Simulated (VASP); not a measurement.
Here is a VASP 6.6.1 calculation.

The input POSCAR:

```
WC
1.0
    2.9699696800      0.0000000000      0.0000000000
   -1.4849848400      2.5720691900      0.0000000000
    0.0000000000      0.0000000000      2.8918023800
W C
1 1
Direct
    0.0000000000      0.0000000000      0.0000000000
    0.6666666700      0.3333333300      0.5000000000
```

Contents of INCAR.step1:

```
SYSTEM = WC
ALGO     = Normal         ! electronic algorithm
EDIFF    = 1E-4           ! SCF threshold, eV
ENCUT    = 520            ! plane-wave cutoff, eV
GGA      = PE             ! functional
ISMEAR   = -1             ! smearing method
LASPH    = .TRUE.         ! aspherical terms in the spheres
LCHARG   = .FALSE.        ! write CHGCAR
LREAL    = .FALSE.        ! projectors in reciprocal space
LWAVE    = .TRUE.         ! write WAVECAR
NELM     = 60             ! most SCF steps
PREC     = Accurate       ! precision mode
SIGMA    = 0.1            ! smearing width, eV
```

Contents of INCAR.step2:

```
SYSTEM = WC
ALGO     = Normal         ! electronic algorithm
EDIFF    = 1E-6           ! SCF threshold, eV
EDIFFG   = -0.01          ! ionic threshold
ENCUT    = 520            ! plane-wave cutoff, eV
IBRION   = 2              ! ionic algorithm
ISIF     = 2              ! what is computed and relaxed
ISMEAR   = -1             ! smearing method
ISTART   = 1            
LASPH    = .TRUE.         ! aspherical terms in the spheres
LCHARG   = .FALSE.        ! write CHGCAR
LMIXTAU  = .TRUE.       
LREAL    = .FALSE.        ! projectors in reciprocal space
LWAVE    = .FALSE.        ! write WAVECAR
METAGGA  = R2SCAN         ! meta-GGA
NELM     = 60             ! most SCF steps
NSW      = 50             ! ionic steps
PREC     = Accurate       ! precision mode
SIGMA    = 0.1            ! smearing width, eV
```

File KPOINTS:

```
k-points
0
G
  13 13 12
  0 0 0
```

Potentials or basis: VASP PAW PBE potentials, release 64 (W_sv, C).

The run is started by

```sh
$ cat potpaw_PBE.64/W_sv/POTCAR potpaw_PBE.64/C/POTCAR > POTCAR
$ cp INCAR.step1 INCAR
$ mpirun -np 1 vasp_std > vasp.out
$ cp INCAR.step2 INCAR
$ mpirun -np 1 vasp_std > vasp.out
```

Q: Estimate the band gap on the k mesh.

A: Zero (bands 9 and 10 overlap by 1.24 eV).

Stress tensor (GPa, compression positive):
```
-18.46   0.00   0.00
  0.00 -18.46   0.00
  0.00   0.00 -21.73
```

Caveat: the PAW data sets were made with another functional, which shifts forces and pressure a little; spin-orbit coupling is left out, which moves the levels of the heavy elements.

The r2SCAN relaxation behind this (2 atoms in its input) needed 74 s (wall time) on one MPI rank of Intel Xeon 8481C. The host was shared, so the time is rough.
